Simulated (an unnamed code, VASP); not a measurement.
## Rh: VASP beside the unnamed code

```xyz
4
Lattice="2.7157 0.0000 0.0000 -1.3579 2.3519 0.0000 0.0000 0.0000 8.8652" Properties=species:S:1:pos:R:3 pbc="T T T"
Rh    0.0000    0.0000    0.0000
Rh    0.0000    1.5679    2.2163
Rh    0.0000    0.0000    4.4326
Rh    1.3579    0.7840    6.6489
```

Change from the starting cell: equal strain along all axes, cell held, atoms relaxed: +1.0 %.

Alike in both runs: task single point; functional r2SCAN; k mesh 24 × 24 × 6; occupations gaussian, width 0.1 eV; no spin polarisation.

|  | VASP | unnamed code |
| --- | --- | --- |
| version | VASP 6.6.1 | unnamed code |
| potentials or method | VASP PAW PBE potentials, release 64 (Rh_pv) | scalar-relativistic, plane waves, PAW |
| plane-wave cutoff (eV) | 520 | 500 |
| valence electrons in the cell | 60 | 68 |

The unnamed code gave:

| Property | Result |
| --- | --- |
| gap on the k mesh at the Fermi level (eV) | none |
| pressure (GPa) | -7.8 |
| traceless stress, the component that is largest in VASP (GPa) | -0.07 |

Q: Estimate VASP's values.

A: gap on the k mesh at the Fermi level (eV): none; pressure (GPa): -6.7; traceless stress, the component that is largest in VASP (GPa): -0.08.

VASP's potentials were made for PBE, not for r2SCAN. A gap of «none» marks a metal or a gap that the smearing closes. VASP's potentials hold 60 valence electrons a cell and the unnamed code's 68, so a difference there can come from the potentials and not from the codes.

Run times:

- unnamed code: 122 s of wall time on 1 thread of an Intel Xeon at 2.5 GHz (Skylake/Cascade Lake), started by `dft run input.yaml --threads 1 --pin off --max-ram 2560MiB --backend cpu --events-out ev --progress --plain --runs-dir out`.

Each run was timed once on a host shared with other jobs, which can slow it. A time includes anything else that the run computed. The unnamed code was a development build. These times show the scale of the cost.
